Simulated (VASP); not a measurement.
## MoS2: single point with r2SCAN

MoS2:

```
CELL_PARAMETERS angstrom
3.18384 0.00000 0.00000
-1.59192 2.75729 0.00000
0.00000 0.00000 6.22716
ATOMIC_POSITIONS crystal
Mo 0.00000 0.00000 0.50000
S 0.66667 0.33333 0.74468
S 0.33333 0.66667 0.25532
```

```
Program             : VASP 6.6.1
Task                : single point
Functional          : r2SCAN
Potentials or basis : VASP PAW PBE potentials, release 64 (Mo_sv, S)
Cutoff              : 520 eV
k mesh              : 9 × 9 × 4
Occupations         : fermi-dirac, width 0.05 eV
Spin                : no spin polarisation
```

```
Pressure               : 6.1 GPa
Largest force          : 0.786 eV/Å
Band gap on the k mesh : zero (bands 13 and 14 overlap by 1.21 eV)
```

Forces on the atoms (eV/Å):
```
Mo   0.000  0.000  0.000
S    0.000  0.000  0.786
S    0.000  0.000 -0.786
```

Stress tensor (GPa, compression positive):
```
5.70 0.00 0.00
0.00 5.70 0.00
0.00 0.00 6.97
```

Levels at points of the mesh, in eV from the Fermi level:
| k point | band 10 | band 11 | band 12 | band 13 | band 14 | band 15 | band 16 | band 17 |
| --- | --- | --- | --- | --- | --- | --- | --- | --- |
| (0.00, 0.00, 0.00) | -2.08 | -1.18 | -1.07 | -1.07 | -0.40 | -0.40 | 3.51 | 3.51 |
| (0.00, 0.00, 0.50) | -3.97 | -1.08 | -1.08 | -0.47 | -0.47 | -0.05 | 3.69 | 3.69 |

Run time: 69 s on 1 thread of Intel(R) Xeon(R) 6975P-C (Granite Rapids), with other jobs on the host, peak memory 0.19 GiB.

Caveat: the cell stands under pressure; the PAW data sets were made with another functional, which shifts forces and pressure a little.
